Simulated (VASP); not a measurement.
# TiSi16 (a cell with a defect) in VASP: single point with PBE

Aim: the single point of TiSi16 (a cell with a defect) with PBE.

All numbers are computed with VASP 6.6.1; they aren't measurements. Logs are shortened: lines on timing, memory, paths and dates and some standing lists are left out, and cuts for length are marked.

### Step 1. The cell of the first run

The cell holds a defect, 17 atoms: a = 7.679 Å, b = 7.679 Å, c = 7.679 Å, α = 60.00°, β = 60.00°, γ = 60.00°.

### Step 2. Single point, PBE

Input file INCAR:

```
SYSTEM = TiSi16
PREC = Accurate
ENCUT = 520
EDIFF = 1E-6
ISMEAR = 0
SIGMA = 0.02
LREAL = Auto
LASPH = .True.
NELM = 60
ALGO = Normal
ISIF = 2
LWAVE = .False.
LCHARG = .False.
GGA = PE
NBANDS = 52
```

Input file KPOINTS:

```
regular mesh
0
Gamma
  2 2 2
  0 0 0
```

Input file POSCAR:

```
TiSi16
1.0
    0.0000000000      5.4300000000      5.4300000000
    5.4300000000      0.0000000000      5.4300000000
    5.4300000000      5.4300000000      0.0000000000
Si Ti
16 1
Direct
    0.0122718232     -0.0360906077      0.0117821363
    0.1148813996      0.1204806630      0.1135042357
   -0.0268457643      0.0022853591      0.5125127993
    0.1145105893      0.1215853591      0.6510409761
    0.0006029466      0.4916215470     -0.0006865562
    0.1371212707      0.5902546041      0.1359418969
    0.0000826888      0.4925804788      0.5076235727
    0.1162359116      0.6325751381      0.6254311234
    0.5130651934      0.0022692449     -0.0277042357
    0.6515675875      0.1215200737      0.1135567219
    0.5127925414      0.0033796501      0.5124420810
    0.6130982505      0.1636098527      0.6121636280
    0.5087927256      0.4925023020     -0.0011177716
    0.6266702578      0.6324704420      0.1149803867
    0.4882364641      0.5371714549      0.4869937385
    0.6260655617      0.6335751381      0.6249289134
    0.3149596685      0.0569202578      0.3143215470
```

Potentials or basis: VASP PAW PBE potentials, release 64 (Si, Ti_sv).

Launch:

```console
cat potpaw_PBE.64/Si/POTCAR potpaw_PBE.64/Ti_sv/POTCAR > POTCAR
mpirun -np 1 vasp_std > vasp.out
```

OUTCAR:

```text
SYSTEM = TiSi16
   PREC = Accurate
   ENCUT = 520
   EDIFF = 1E-6
   ISMEAR = 0
   LREAL = Auto
   LASPH = .True.
   NELM = 60
   ISIF = 2
   GGA = PE

 ion  position               nearest neighbor table
   1  0.012  0.964  0.012-  10 2.28   4 2.28   2 2.28   6 2.34
   2  0.115  0.120  0.114-   1 2.28   5 2.33  17 2.42   9 2.50   3 2.50
   3  0.973  0.002  0.513-  12 2.27   8 2.32  17 2.42   2 2.50   4 2.50
   4  0.115  0.122  0.651-   1 2.28   7 2.33  17 2.42  11 2.50   3 2.50
   5  0.001  0.492  0.999-   2 2.33   6 2.34   8 2.35  14 2.35
   6  0.137  0.590  0.136-  13 2.34   7 2.34   5 2.34   1 2.34
   7  0.000  0.493  0.508-   4 2.33   6 2.34   8 2.35  16 2.35
   8  0.116  0.633  0.625-   3 2.32  15 2.34   5 2.35   7 2.35
   9  0.513  0.002  0.972-  12 2.27  14 2.32  17 2.42   2 2.50  10 2.50
  10  0.652  0.122  0.114-   1 2.28  13 2.33  17 2.42  11 2.50   9 2.50
  11  0.513  0.003  0.512-  12 2.27  16 2.32  17 2.42   4 2.50  10 2.50
  12  0.613  0.164  0.612-   3 2.27  11 2.27   9 2.27  15 2.34
  13  0.509  0.493  0.999-  10 2.33   6 2.34  14 2.35  16 2.35
  14  0.627  0.632  0.115-   9 2.32  15 2.34  13 2.35   5 2.35
  15  0.488  0.537  0.487-   8 2.34  14 2.34  16 2.34  12 2.34
  16  0.626  0.634  0.625-  11 2.32  15 2.34  13 2.35   7 2.35
  17  0.315  0.057  0.314-  10 2.42   4 2.42   2 2.42   3 2.42  11 2.42   9 2.42

  LATTYP: Found a face centered cubic cell.
 ALAT       =    10.8600000000

  Lattice vectors:

 A1 = (   0.0000000000,   5.4300000000,   5.4300000000)
 A2 = (   5.4300000000,   0.0000000000,   5.4300000000)
 A3 = (   5.4300000000,   5.4300000000,   0.0000000000)

Analysis of symmetry for initial positions (statically):
=====================================================================
 Subroutine PRICEL returns:
 Original cell was already a primitive cell.

 Routine SETGRP: Setting up the symmetry group for a
 face centered cubic supercell.

 Subroutine GETGRP returns: Found  1 space group operations
 (whereof  1 operations were pure point group operations)
 out of a pool of 48 trial point group operations.

The static configuration has the point symmetry C_1 .

Analysis of symmetry for dynamics (positions and initial velocities):
=====================================================================
 Subroutine PRICEL returns:
 Original cell was already a primitive cell.

 Routine SETGRP: Setting up the symmetry group for a
 face centered cubic supercell.

 Subroutine GETGRP returns: Found  1 space group operations
 (whereof  1 operations were pure point group operations)
 out of a pool of 48 trial point group operations.

The dynamic configuration has the point symmetry C_1 .

 Subroutine INISYM returns: Found  1 space group operations
 (whereof  1 operations are pure point group operations),
 and found     1 'primitive' translations

----------------------------------------------------------------------------------------

                                     Primitive cell

  volume of cell :     320.2060

  direct lattice vectors                    reciprocal lattice vectors
     0.000000000  5.430000000  5.430000000    -0.092081031  0.092081031  0.092081031
     5.430000000  0.000000000  5.430000000     0.092081031 -0.092081031  0.092081031
     5.430000000  5.430000000  0.000000000     0.092081031  0.092081031 -0.092081031

  length of vectors
     7.679179644  7.679179644  7.679179644     0.159489025  0.159489025  0.159489025

  position of ions in fractional coordinates (direct lattice)
     0.012271823  0.963909392  0.011782136
     0.114881400  0.120480663  0.113504236
     0.973154236  0.002285359  0.512512799
     0.114510589  0.121585359  0.651040976
     0.000602947  0.491621547  0.999313444
     0.137121271  0.590254604  0.135941897
[... 9 lines left out ...]
     0.626065562  0.633575138  0.624928913
     0.314959669  0.056920258  0.314321547

  ion indices of the primitive-cell ions
   primitive index   ion index
                 1           1
                 2           2
                 3           3
                 4           4
                 5           5
                 6           6
[... 9 lines left out ...]
                16          16
                17          17

----------------------------------------------------------------------------------------

 KPOINTS: regular mesh

Automatic generation of k-mesh.
 Grid dimensions read from file:
 generate k-points for:    2    2    2

 Generating k-lattice:

  Cartesian coordinates                     Fractional coordinates (reciprocal lattice)
    -0.046040516  0.046040516  0.046040516     0.500000000  0.000000000  0.000000000
     0.046040516 -0.046040516  0.046040516     0.000000000  0.500000000  0.000000000
     0.046040516  0.046040516 -0.046040516     0.000000000  0.000000000  0.500000000

  Length of vectors
     0.079744512  0.079744512  0.079744512

  Shift w.r.t. Gamma in fractional coordinates (k-lattice)
     0.000000000  0.000000000  0.000000000

 Subroutine IBZKPT returns following result:
 ===========================================

 Found      8 irreducible k-points:

 Following reciprocal coordinates:
            Coordinates               Weight
  0.000000  0.000000  0.000000      1.000000
  0.500000  0.000000  0.000000      1.000000
  0.000000  0.500000  0.000000      1.000000
  0.000000  0.000000  0.500000      1.000000
  0.500000  0.500000  0.500000      1.000000
  0.500000  0.500000  0.000000      1.000000
  0.000000  0.500000  0.500000      1.000000
  0.500000  0.000000  0.500000      1.000000
   k-points           NKPTS =      8   k-points in BZ     NKDIM =      8   number of bands    NBANDS=     52
   number of dos      NEDOS =    301   number of ions     NIONS =     17
   total plane-waves  NPLWV = 216000
   dimension x,y,z NGX =    60 NGY =   60 NGZ =   60
   dimension x,y,z NGXF=   120 NGYF=  120 NGZF=  120
   ions per type =              16   1
   NGX,Y,Z   is equivalent  to a cutoff of  12.99, 12.99, 12.99 a.u.
   NGXF,Y,Z  is equivalent  to a cutoff of  25.98, 25.98, 25.98 a.u.
 SYSTEM =  TiSi16
   PREC   = accura    normal or accurate (medium, high low for compatibility)
   ISTART =      0    job   : 0-new  1-cont  2-samecut
   ICHARG =      2    charge: 1-file 2-atom 10-const
   ISPIN  =      1    spin polarized calculation?
   LNONCOLLINEAR =      F non collinear calculations
   LSORBIT =      F    spin-orbit coupling
   LASPH  =      T    aspherical Exc in radial PAW
   ENCUT  =  520.0 eV  38.22 Ry    6.18 a.u.  14.28 14.28 14.28*2*pi/ulx,y,z
   NELM   =     60;   NELMIN=  2; NELMDL= -5     # of ELM steps
   EDIFF  = 0.1E-05   stopping-criterion for ELM
   LREAL  =      T    real-space projection
   EDIFFG = 0.1E-04   stopping-criterion for IOM
   NSW    =      0    number of steps for IOM
   IBRION =     -1    ionic relax: 0-MD 1-quasi-New 2-CG
   NFREE  =      0    steps in history (QN), initial steepest desc. (CG)
   ISIF   =      2    stress and relaxation
   ISYM   =      2    0-nonsym 1-usesym 2-fastsym
   POTIM  = 0.5000    time-step for ionic-motion
   TEBEG  =    0.0;   TEEND  =   0.0 temperature during run
   PSTRESS=    0.0 pullay stress
   NELECT =      76.0000    total number of electrons
   NUPDOWN=      -1.0000    fix difference up-down
   EMIN   =  10.00;   EMAX   =-10.00  energy-range for DOS
   EFERMI =   0.00;   METHOD = LEGACY
   ISMEAR =     0;   SIGMA  =   0.02  broadening in eV -4-tet -1-fermi 0-gaus
   EFERMI_NEDOS =   21; number of points for ismear=-14 and -15
   IALGO  =     38    algorithm
   IMIX   =      4    mixing-type and parameters
     AMIX     =   0.40;   BMIX     =  1.00
     AMIX_MAG =   1.60;   BMIX_MAG =  1.00
  volume/ion in A,a.u.               =      18.84       127.11
  Fermi-wavevector in a.u.,A,eV,Ry     =   1.013607  1.915439 13.978610  1.027399
  Thomas-Fermi vector in A             =   2.146786
   LORBIT       =      0    0 simple, 1 ext, 2 COOP (PROOUT), +10 PAW based schemes
   GGA     = PE    functional components
   LHFCALC =     F    Hartree Fock is set to
   AEXX    =    0.0000 exact exchange contribution
   IVDW    =     0    specifies the selected vdW correction
   LEPSILON=     F    determine dielectric tensor
   LRPA    =     F    only Hartree local field effects (RPA)
 non-spin polarized calculation
 Gauss-broadening in eV      SIGMA  =   0.02
  energy-cutoff  :      520.00
  volume of cell :      320.21
 maximum number of plane-waves:      8646
 NGX is ok and might be reduce to    60

 number of electron      76.0000001 magnetization

 Free energy of the ion-electron system (eV)
  ---------------------------------------------------
  ext. energy  EPLUGINS =         0.00000000
  ---------------------------------------------------
  free energy    TOTEN  =       -90.47494824 eV

  energy without entropy =      -90.47092237  energy(sigma->0) =      -90.47293531

 E-fermi :   6.9216     XC(G=0):  -9.7435

 val. band max:        6.9062646377   @ k =   0.5000   0.5000   0.0000
 cond. band min:       6.9292472779   @ k =   0.0000   0.0000   0.0000
 fundamental gap:      0.0229826402
 Fermi energy:         6.9216033062

 k-point     1 :       0.0000    0.0000    0.0000
  band No.  band energies     occupation
      1     -49.8095      2.00000
      2     -26.2675      2.00000
      3     -26.1580      2.00000
      4     -26.1552      2.00000
      5      -5.6610      2.00000
      6      -3.4681      2.00000
[... 42 lines left out ...]
     49       8.5419      0.00000
     50       8.8951      0.00000

 k-point     2 :       0.5000    0.0000    0.0000
  band No.  band energies     occupation
      1     -49.8095      2.00000
      2     -26.2675      2.00000
      3     -26.1580      2.00000
      4     -26.1552      2.00000
      5      -4.8642      2.00000
      6      -4.8287      2.00000
[... 310 lines left out ...]
 k-point     8 :       0.5000    0.0000    0.5000
  band No.  band energies     occupation
      1     -49.8095      2.00000
      2     -26.2675      2.00000
      3     -26.1580      2.00000
      4     -26.1552      2.00000
      5      -4.5894      2.00000
      6      -4.5461      2.00000
[... 42 lines left out ...]
     49      10.0177      0.00000
     50      10.4703      0.00000
 [bands above 50 left out]

------------------------ aborting loop because EDIFF is reached ----------------------------------------

  FORCE on cell =-STRESS in cart. coord.  units (eV):
  Direction    XX          YY          ZZ          XY          YZ          ZX
  --------------------------------------------------------------------------------------
  -------------------------------------------------------------------------------------
  Total       12.8169105     12.7549220     12.8717315      1.2665946      1.3182899     -1.3230475
  in kB       64.1304739     63.8203092     64.4047752      6.3375110      6.5961729     -6.6199777
  external PRESSURE =      64.1185195 kB  Pullay stress =       0.0000000 kB

 VOLUME and BASIS-vectors are now :
 -----------------------------------------------------------------------------
  energy-cutoff  :      520.00
  volume of cell :      320.21
      direct lattice vectors                 reciprocal lattice vectors
     0.000000000  5.430000000  5.430000000    -0.092081031  0.092081031  0.092081031
     5.430000000  0.000000000  5.430000000     0.092081031 -0.092081031  0.092081031
     5.430000000  5.430000000  0.000000000     0.092081031  0.092081031 -0.092081031

 POSITION                                       TOTAL-FORCE (eV/Angst)
 -----------------------------------------------------------------------------------
      5.29801      0.13061      5.30066        -0.016286      0.016359     -0.012862
      1.27054      1.24013      1.27802         0.023100     -0.051929      0.007612
      2.79535      8.06717      5.29664        -0.000972      0.003269      0.011911
      4.19536      4.15695      1.28200         0.050229     -0.026421      0.007116
      8.09578      5.42955      2.67278        -0.013479     -0.022226     -0.014680
      3.94325      1.48273      3.94965        -0.031962      0.032758     -0.031941
[... 9 lines left out ...]
      6.83368      6.79290      6.83985         0.000010      0.021359     -0.000672
      2.01584      3.41700      2.01931        -0.076661      0.073762     -0.075175
 -----------------------------------------------------------------------------------
    total drift:                                0.004252     -0.004314      0.007503

  FREE ENERGIE OF THE ION-ELECTRON SYSTEM (eV)
  ---------------------------------------------------
  free  energy   TOTEN  =       -90.4749482397 eV

  energy  without entropy=      -90.4709223735  energy(sigma->0) =      -90.47293531
```

Run time: 3 min. Hardware: 1 thread of Intel Xeon 6975P-C (Granite Rapids), shared host; peak memory 0.5 GiB.

What came out:

```yaml
Free_energy: -90.4749 eV
Pressure: 6.4 GPa
Largest_force: 0.130 eV/Å
Band_gap_on_the_k_mesh: zero (bands 38 and 39 overlap by 0.23 eV)
```

Forces in eV/Å, atoms in the order of the input:
```
Si  -0.016  0.016 -0.013
Si   0.023 -0.052  0.008
Si  -0.001  0.003  0.012
Si   0.050 -0.026  0.007
Si  -0.013 -0.022 -0.015
Si  -0.032  0.033 -0.032
Si   0.023  0.016 -0.016
Si  -0.004  0.001 -0.018
Si   0.004  0.007  0.006
Si   0.015 -0.018  0.049
Si  -0.007 -0.004  0.004
Si   0.025 -0.025  0.022
Si  -0.013  0.014  0.023
Si  -0.017  0.002 -0.003
Si   0.038 -0.039  0.041
Si   0.000  0.021 -0.001
Ti  -0.077  0.074 -0.075
```

Caveat: the k points lie up to 0.50 Å⁻¹ apart.

The gap in the log of VASP goes by the Fermi energy; the results here count the filled bands.